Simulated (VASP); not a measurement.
Runs of VASP 6.6.1 on Mg. The structure is that of space group Im-3m (No. 229), or close to it. The cells are those of the table. This isn't the form of Mg at room conditions, which is hcp.

```tsv
cell	k mesh	gap on the mesh (eV)	pressure (GPa)
a = 2.507 Å, angles 109.5°, 1 atom	20 × 20 × 20	none	76.4
a = 3.079 Å, angles 109.5°, 1 atom	20 × 20 × 20	none	-0.1
a = 2.600 Å, angles 109.5°, 1 atom	16 × 16 × 16	none	(a)
a = 2.600 Å, angles 109.5°, 1 atom	20 × 20 × 20	none	50.8
```

Alike in all rows: task single point; level PBEsol; potentials or basis VASP PAW PBE potentials, release 64 (Mg); no spin polarisation; cutoff (eV) 600; smearing gaussian 0.1 eV.

Q: Fill in the values left out.

A: (a) 50.7.

Caveats: the PAW data sets were made with another functional, which shifts forces and pressure a little; the cell stands under pressure (at least some runs).

A gap of «none» marks levels without a gap at the run's occupations.

Time and hardware: 4 timed runs behind this (PBEsol single point) took 15 to 28 s of wall time each, on one MPI rank of Intel Xeon (Emerald Rapids) or Intel Xeon 8481C. Launch command: `mpirun -np 1 vasp_std > vasp.out`. The hosts were shared with other jobs.
